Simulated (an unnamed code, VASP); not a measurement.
**Li2ZnO2 in VASP and in the unnamed code**

```
CELL_PARAMETERS angstrom
6.15178 0.00000 0.00000
0.00000 6.15178 0.00000
0.00000 0.00000 3.51636
ATOMIC_POSITIONS crystal
Li 0.68120 0.18120 0.50000
Li 0.31880 0.81880 0.50000
Li 0.18120 0.31880 0.50000
Li 0.81880 0.68120 0.50000
Zn 0.50000 0.50000 0.00000
Zn 0.00000 0.00000 0.00000
O 0.11420 0.61420 0.00000
O 0.88580 0.38580 0.00000
O 0.61420 0.88580 0.00000
O 0.38580 0.11420 0.00000
```

Change from the starting cell: species swapped into the LiNd2Si2 type (P4/mbm, No. 127).

Alike in both runs: task relaxation of cell and atoms; functional PBE; k mesh 4 × 4 × 6; occupations gaussian, width 0.1 eV; no spin polarisation.

```csv
,VASP,unnamed code
version,VASP 6.6.1,unnamed code
potentials or method,"VASP PAW PBE potentials, release 64 (Li_sv, Zn, O), cutoff 600 eV","scalar-relativistic, plane waves, PAW"
valence electrons in the cell,60,60
```

|  | VASP | unnamed code | unnamed code less VASP |
| --- | --- | --- | --- |
| gap on the k mesh at the Fermi level, each at its own relaxed structure (eV) | 0.07 | 0.06 | -0.012 |
| relaxed volume (Å³/atom) | 9.24 | 9.20 | -0.033 |
| relaxed length of the cell vector where the two differ most in proportion (Å) | 5.621 | 5.610 | -0.0108 |

Noted on VASP's run: the cutoff is under 1.25 times that of the potentials, so the pressure is a little rough; the volume moved by over 15 %.

Cost of the runs:

|  | VASP | unnamed code |
| --- | --- | --- |
| wall time | not given | 43 s |
| run on | 1 core | 1 thread |
| processor | AMD EPYC 9R14 (Zen 4) | Intel Xeon 6975P-C (Granite Rapids) |
| launch command | `mpirun -np 1 vasp_std > vasp.out` | `dft run input.yaml --threads 1 --pin off --max-ram 2560MiB --backend cpu --events-out ev --progress --plain --runs-dir out` |

Each run was timed once on a host shared with other jobs, which can slow it. The unnamed code's time covers its whole relaxation, of 10 steps. The unnamed code was a development build. These times show the scale of the cost.
